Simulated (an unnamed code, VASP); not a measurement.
One calculation of SnSe, two programs

```
CELL_PARAMETERS angstrom
0.00000 2.94980 3.01000
2.94980 0.00000 3.01000
2.94980 2.94980 0.00000
ATOMIC_POSITIONS crystal
Sn 0.00000 0.00000 0.00000
Se 0.50000 0.50000 0.50000
```

Change from the starting cell: equal xx and yy strain of -2 %, crystal datasets.

Alike in both runs: task electric field gradients; functional PBEsol; k mesh 7 × 7 × 7; occupations fermi-dirac, width 0.01 eV; no spin polarisation.

```csv
,VASP,unnamed code
version,VASP 6.6.1,unnamed code
potentials or method,"VASP PAW PBE potentials, release 64 (Sn_d, Se), cutoff 400 eV","all-electron PAW with datasets made for the crystal, scalar-relativistic"
```

The unnamed code gave:

* gap on the k mesh at the Fermi level (eV): 0.54
* pressure (GPa): 0.3
* traceless stress, the component that is largest in VASP (GPa): -1.77
* size of Vzz on the site where it differs most (V/Å²): 28.5

**Question.** What did VASP give for the same quantities?

**Answer.** gap on the k mesh at the Fermi level (eV): 0.54; pressure (GPa): 0.3; traceless stress, the component that is largest in VASP (GPa): -1.78; size of Vzz on the site where it differs most (V/Å²): 27.4.

VASP's potentials were made for PBE, not for PBEsol. The unnamed code ran all-electron here, and VASP with PAW potentials.

Cost of the runs:

|  | VASP | unnamed code |
| --- | --- | --- |
| wall time | not given | 4.2 s |
| run on | 1 core | 1 thread |
| processor | Intel Xeon 8259CL | Arm Neoverse V2 |
| launch command | `mpirun -np 1 vasp_std > vasp.out` | `dft run input.yaml --threads 1 --pin off --max-ram 3072MiB --backend cpu --events-out ev --progress --plain --runs-dir out` |

Each run was timed once on a host shared with other jobs, which can slow it. A run may also have computed things that aren't shown. The unnamed code was a development build.
